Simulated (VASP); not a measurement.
# AlRu (P4mm) in VASP: single point with PBEsol

Aim: the single point of AlRu with PBEsol.

Everything below comes from runs of VASP 6.6.1. Logs are shortened: lines on timing, memory, paths and dates and some standing lists are left out, and cuts for length are marked.

## 1. The cell of the first run

It takes space group P4mm (No. 99, tetragonal). The conventional cell has a = 2.976 Å, b = 2.976 Å, c = 14.929 Å, α = 90.00°, β = 90.00°, γ = 90.00°. Al (site symmetry 4mm) has 8 Ru at 2.58 Å and 5 Al at 2.98 Å within 3.4 Å. Al (site symmetry 4mm) has 8 Ru at 2.58 Å and 6 Al at 2.98 Å within 3.4 Å. Al (site symmetry 4mm) has 4 Ru at 2.58 Å and 5 Al at 2.98 Å within 3.4 Å. Ru (site symmetry 4mm) has 4 Al at 2.58 Å and 5 Ru at 2.98 Å within 3.4 Å. Ru (site symmetry 4mm) has 8 Al at 2.58 Å and 6 Ru at 2.98 Å within 3.4 Å. Ru (site symmetry 4mm) has 8 Al at 2.58 Å and 5 Ru at 2.98 Å within 3.4 Å.

## 2. Single point, PBEsol (the distance across one plane changed)

INCAR

```
PREC = Accurate
ENCUT = 520
EDIFF = 1E-6
ISMEAR = 0
SIGMA = 0.15
LREAL = False
LASPH = True
NELM = 100
ALGO = Fast
ISIF = 2
LWAVE = False
LCHARG = False
GGA = PS
NBANDS = 34
```

KPOINTS

```
Automatic mesh
0
Gamma
  20 20 7
```

POSCAR

```
AlRu
1.0
    0.0000000000     -2.9764078218      0.0000000000
    0.0000000000      0.0000000000     -2.9764078218
   14.9292234653      0.0000000000      0.0000000000
Al Ru
3 3
Direct
    0.0000000000      0.0000000000      0.1495159511
    0.0000000000      0.0000000000      0.3488838438
    0.0000000000      0.0000000000      0.5482517365
    0.5000000000      0.5000000000      0.0498320048
    0.5000000000      0.5000000000      0.2491998975
    0.5000000000      0.5000000000      0.4485677902
```

Potentials or basis: VASP PAW PBE potentials, release 64 (Al, Ru_pv).

The run is started by

```
cat potpaw_PBE.64/Al/POTCAR potpaw_PBE.64/Ru_pv/POTCAR > POTCAR
mpirun -np 1 vasp_std > vasp.out
```

OUTCAR:

```text
PREC = Accurate
   ENCUT = 520
   EDIFF = 1E-6
   ISMEAR = 0
   LREAL = False
   LASPH = True
   NELM = 100
   ISIF = 2
   GGA = PS

 ion  position               nearest neighbor table
   1  0.000  0.000  0.150-   4 2.58   4 2.58   4 2.58   4 2.58   5 2.58   5 2.58   5 2.58   5 2.58
                             2 2.98
   2  0.000  0.000  0.349-   5 2.58   5 2.58   5 2.58   5 2.58   6 2.58   6 2.58   6 2.58   6 2.58
                             3 2.98   1 2.98
   3  0.000  0.000  0.548-   6 2.58   6 2.58   6 2.58   6 2.58   2 2.98
   4  0.500  0.500  0.050-   1 2.58   1 2.58   1 2.58   1 2.58   5 2.98
   5  0.500  0.500  0.249-   2 2.58   2 2.58   2 2.58   2 2.58   1 2.58   1 2.58   1 2.58   1 2.58
                             4 2.98   6 2.98
   6  0.500  0.500  0.449-   3 2.58   3 2.58   3 2.58   3 2.58   2 2.58   2 2.58   2 2.58   2 2.58
                             5 2.98

  LATTYP: Found a simple tetragonal cell.
 ALAT       =     2.9764078218
 C/A-ratio  =     5.0158527860

  Lattice vectors:

 A1 = (   0.0000000000,  -2.9764078218,   0.0000000000)
 A2 = (   0.0000000000,   0.0000000000,  -2.9764078218)
 A3 = (  14.9292234653,   0.0000000000,   0.0000000000)

Analysis of symmetry for initial positions (statically):
=====================================================================
 Subroutine PRICEL returns:
 Original cell was already a primitive cell.

 Routine SETGRP: Setting up the symmetry group for a
 simple tetragonal supercell.

 Subroutine GETGRP returns: Found  8 space group operations
 (whereof  8 operations were pure point group operations)
 out of a pool of 16 trial point group operations.

The static configuration has the point symmetry C_4v.

Analysis of symmetry for dynamics (positions and initial velocities):
=====================================================================
 Subroutine PRICEL returns:
 Original cell was already a primitive cell.

 Routine SETGRP: Setting up the symmetry group for a
 simple tetragonal supercell.

 Subroutine GETGRP returns: Found  8 space group operations
 (whereof  8 operations were pure point group operations)
 out of a pool of 16 trial point group operations.

The dynamic configuration has the point symmetry C_4v.

 Subroutine INISYM returns: Found  8 space group operations
 (whereof  8 operations are pure point group operations),
 and found     1 'primitive' translations

[... 105 lines left out ...]
   NSW    =      0    number of steps for IOM
   IBRION =     -1    ionic relax: 0-MD 1-quasi-New 2-CG
   NFREE  =      0    steps in history (QN), initial steepest desc. (CG)
   ISIF   =      2    stress and relaxation
   ISYM   =      2    0-nonsym 1-usesym 2-fastsym
   POTIM  = 0.5000    time-step for ionic-motion
   TEBEG  =    0.0;   TEEND  =   0.0 temperature during run
   PSTRESS=    0.0 pullay stress
   NELECT =      51.0000    total number of electrons
   NUPDOWN=      -1.0000    fix difference up-down
   EMIN   =  10.00;   EMAX   =-10.00  energy-range for DOS
   EFERMI =   0.00;   METHOD = LEGACY
   ISMEAR =     0;   SIGMA  =   0.15  broadening in eV -4-tet -1-fermi 0-gaus
   EFERMI_NEDOS =   21; number of points for ismear=-14 and -15
   IALGO  =     68    algorithm
   IMIX   =      4    mixing-type and parameters
     AMIX     =   0.40;   BMIX     =  1.00
     AMIX_MAG =   1.60;   BMIX_MAG =  1.00
  volume/ion in A,a.u.               =      22.04       148.75
  Fermi-wavevector in a.u.,A,eV,Ry     =   1.191583  2.251765 19.318495  1.419869
  Thomas-Fermi vector in A             =   2.327641
   LORBIT       =      0    0 simple, 1 ext, 2 COOP (PROOUT), +10 PAW based schemes
   GGA     = PS    functional components
   LHFCALC =     F    Hartree Fock is set to
   AEXX    =    0.0000 exact exchange contribution
   IVDW    =     0    specifies the selected vdW correction
   LEPSILON=     F    determine dielectric tensor
   LRPA    =     F    only Hartree local field effects (RPA)
 non-spin polarized calculation
 RMM-DIIS sequential band-by-band and
 Gauss-broadening in eV      SIGMA  =   0.15
  energy-cutoff  :      520.00
  volume of cell :      132.26
 maximum number of plane-waves:      3616
 NGX is ok and might be reduce to    24

 number of electron      50.9999992 magnetization

 Free energy of the ion-electron system (eV)
  ---------------------------------------------------
  ext. energy  EPLUGINS =         0.00000000
  ---------------------------------------------------
  free energy    TOTEN  =       -43.10393256 eV

  energy without entropy =      -43.04523596  energy(sigma->0) =      -43.07458426

 E-fermi :   5.1865     XC(G=0):  -8.9578

 val. band max:        5.1860059935   @ k =   0.4000   0.2500   0.4286
 cond. band min:       5.1883323061   @ k =   0.1500   0.0500   0.0000
 fundamental gap:      0.0023263125
 Fermi energy:         5.1864515410

 k-point     1 :       0.0000    0.0000    0.0000
  band No.  band energies     occupation
      1     -36.8696      2.00000
      2     -36.7686      2.00000
      3     -36.6692      2.00000
      4     -36.6628      2.00000
      5     -36.6628      2.00000
      6     -36.6006      2.00000
[... 877 lines left out ...]
     33      10.4961      0.00000
     34      11.6113      0.00000

 [... further k-points ...]

------------------------ aborting loop because EDIFF is reached ----------------------------------------

  FORCE on cell =-STRESS in cart. coord.  units (eV):
  Direction    XX          YY          ZZ          XY          YZ          ZX
  --------------------------------------------------------------------------------------
  -------------------------------------------------------------------------------------
  Total       -4.2622577     -3.8956155     -3.8956155      0.0000000      0.0000000      0.0000000
  in kB      -51.6330993    -47.1915862    -47.1915862      0.0000000      0.0000000      0.0000000
  external PRESSURE =     -48.6720906 kB  Pullay stress =       0.0000000 kB

 VOLUME and BASIS-vectors are now :
 -----------------------------------------------------------------------------
  energy-cutoff  :      520.00
  volume of cell :      132.26
      direct lattice vectors                 reciprocal lattice vectors
     0.000000000 -2.976407822  0.000000000     0.000000000 -0.335975464  0.000000000
     0.000000000  0.000000000 -2.976407822     0.000000000  0.000000000 -0.335975464
    14.929223465  0.000000000  0.000000000     0.066982720  0.000000000  0.000000000

 POSITION                                       TOTAL-FORCE (eV/Angst)
 -----------------------------------------------------------------------------------
      2.23216      0.00000      0.00000        -0.253276      0.000000      0.000000
      5.20856      0.00000      0.00000         0.020304     -0.000000      0.000000
      8.18497      0.00000      0.00000        -1.432429      0.000000      0.000000
      0.74395     -1.48820     -1.48820         0.702722      0.000000     -0.000000
      3.72036     -1.48820     -1.48820        -0.359294      0.000000      0.000000
      6.69677     -1.48820     -1.48820         1.321973      0.000000      0.000000
 -----------------------------------------------------------------------------------
    total drift:                                0.000809     -0.000000      0.000000

  FREE ENERGIE OF THE ION-ELECTRON SYSTEM (eV)
  ---------------------------------------------------
  free  energy   TOTEN  =       -43.1039325645 eV

  energy  without entropy=      -43.0452359563  energy(sigma->0) =      -43.07458426
```

stdout:

```text
POSCAR found type information on POSCAR AlRu
 POSCAR found :  2 types and       6 ions
 scaLAPACK will be used
 -----------------------------------------------------------------------------
|                                                                             |
|                                                                             |
|     You enforced a specific xc type in the INCAR file but a different       |
|     I HOPE YOU KNOW WHAT YOU ARE DOING!                                     |
|                                                                             |
 -----------------------------------------------------------------------------

 LDA part: xc-table for (Slater+PW92), standard interpolation
 POSCAR, INCAR and KPOINTS ok, starting setup
 FFT: planning ... GRIDC
 FFT: planning ... GRID_SOFT
 FFT: planning ... GRID
 WAVECAR not read
 entering main loop
```

It took 53 min on 1 thread of AMD EPYC 7R13, shared host; peak memory 0.89 GiB.

Results:

- Free energy: -43.1039 eV
- Pressure: -4.9 GPa
- Largest force: 1.432 eV/Å
- Band gap on the k mesh: zero (an odd number of electrons rules out a gap without spin polarisation)

Forces on the atoms (eV/Å):
```
Al  -0.253  0.000  0.000
Al   0.020  0.000  0.000
Al  -1.432  0.000  0.000
Ru   0.703  0.000  0.000
Ru  -0.359  0.000  0.000
Ru   1.322  0.000  0.000
```

Levels at points of the mesh, in eV from the Fermi level:
```tsv
k point	band 22	band 23	band 24	band 25	band 26	band 27	band 28	band 29	band 30	band 31
(0.00, 0.00, 0.00)	-0.76	-0.25	0.02	0.02	0.14	0.14	0.28	0.63	2.83	3.60
(0.50, 0.00, 0.00)	-1.43	-1.06	-0.79	-0.39	-0.08	0.23	0.28	1.03	1.80	2.18
(0.50, 0.50, 0.00)	-0.29	0.66	1.45	1.53	1.54	1.70	1.79	1.79	3.76	3.88
```

Caveat: the cell differs from its parent crystal (the distance across one plane changed); the cell stands under tension; the PAW data sets were made with another functional, which shifts forces and pressure a little.
